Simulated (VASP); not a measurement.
Input of a VASP 6.6.1 run:

Contents of INCAR:

```
SYSTEM = ZnSe
PREC = Accurate
ENCUT = 400
EDIFF = 1E-6
ISMEAR = 0
SIGMA = 0.02
LREAL = .FALSE.
LASPH = .TRUE.
NELM = 120
ALGO = Normal
ISIF = 2
LWAVE = .FALSE.
LCHARG = .FALSE.
LDIPOL = .TRUE.
IDIPOL = 3
DIPOL = 0.5 0.5 0.500
GGA = PE
IVDW = 12
NBANDS = 16
GGA_COMPAT = .FALSE.
NELMDL = -8
```

Contents of KPOINTS:

```
regular mesh
0
G
  9 9 1
  0 0 0
```

File POSCAR:

```
ZnSe
1.0
    4.0658396267      0.0000000000      0.0000000000
   -2.0329198134      3.5211204044      0.0000000000
    0.0000000000      0.0000000000     28.0000000000
Zn Se
1 1
Direct
    0.3333333333      0.6666666667      0.5045646647
    0.6666666667      0.3333333333      0.4954353353
```

Potentials or basis: VASP PAW PBE potentials, release 64 (Zn, Se).

Command:

```console
$ cat potpaw_PBE.64/Zn/POTCAR potpaw_PBE.64/Se/POTCAR > POTCAR
$ mpirun -np 1 vasp_std > vasp.out
```

(1) Predict the largest force.

(2) Predict the dispersion energy per atom.

Answers

(1) 0.008 eV/Å.

(2) -0.136 eV.

Time and hardware: the PBE+D3(BJ) single point behind this (2 atoms in its input) took 2 min (wall time) on one MPI rank of Intel Xeon (Emerald Rapids). The host was shared with other jobs, which can slow a run.
